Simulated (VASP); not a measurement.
## TaBi: single point with PBE

The system is TaBi.

```
Ta Bi
1.0
    -0.01946    3.26300    3.28953
     3.19713   -0.00242    3.27249
     3.17925    3.22807    0.01547
Ta Bi
1 1
Direct
  0.02277 0.98270 0.00910
  0.22723 0.26730 0.24090
```

This cell differs from its parent crystal: atoms moved at random and the cell strained at random.

```yaml
Program: VASP 6.6.1
Task: single point
Functional: PBE
Potentials_or_basis: VASP PAW PBE potentials, release 64 (Ta_pv, Bi_d)
Cutoff: 520 eV
k_mesh: 10 × 10 × 10
Occupations: gaussian, width 0.05 eV
Spin: no spin polarisation
Dipole_correction: no
Further_INCAR_settings: ALGO = Fast; EDIFF = 1e-07; NBANDS = 20
```

| Property | Result |
| --- | --- |
| Pressure | 0.5 GPa |
| Largest force | 1.467 eV/Å |
| Band gap on the k mesh | zero (bands 13 and 14 overlap by 0.29 eV) |

Forces on the atoms (eV/Å):
```
Ta   0.319 -1.423 -0.157
Bi  -0.319  1.423  0.157
```

Stress tensor (GPa, compression positive):
```
 0.97  1.02  6.87
 1.02 -0.62 -1.71
 6.87 -1.71  1.16
```

Levels at points of the mesh, in eV from the Fermi level:
```tsv
k point	band 9	band 10	band 11	band 12	band 13	band 14	band 15	band 16	band 17	band 18
(0.00, 0.00, 0.00)	-11.80	-2.83	-2.70	-2.43	0.06	0.12	0.99	4.41	5.05	5.31
(0.50, 0.00, 0.00)	-11.17	-4.08	-2.66	-2.56	0.18	0.24	0.43	2.71	2.96	3.32
(0.00, 0.50, 0.00)	-11.01	-4.40	-2.31	-2.08	-0.06	0.15	0.36	2.12	2.66	3.22
(0.50, 0.50, 0.00)	-10.80	-4.59	-1.89	-1.80	-0.72	0.01	0.36	0.92	1.03	5.07
(0.00, 0.00, 0.50)	-11.09	-4.19	-2.54	-2.38	0.10	0.16	0.44	2.45	2.75	3.23
(0.50, 0.00, 0.50)	-10.84	-4.51	-2.05	-1.59	-0.78	-0.10	0.37	0.78	1.10	5.08
(0.00, 0.50, 0.50)	-10.79	-4.50	-2.00	-1.87	-0.67	-0.01	0.36	0.89	1.02	5.00
(0.50, 0.50, 0.50)	-11.01	-4.38	-2.30	-2.14	-0.05	0.16	0.36	2.11	2.65	3.28
```

It took 20 min on 1 thread of AMD EPYC 7R43 64-Core Processor (Zen 3), on a shared host, peak memory 0.72 GiB.

Caveat: the cell differs from its parent crystal (atoms moved at random and the cell strained at random); spin-orbit coupling is left out, which moves the levels of the heavy elements; forces of over 1 eV/Å act on the atoms, so gaps and moduli don't describe the material at rest.
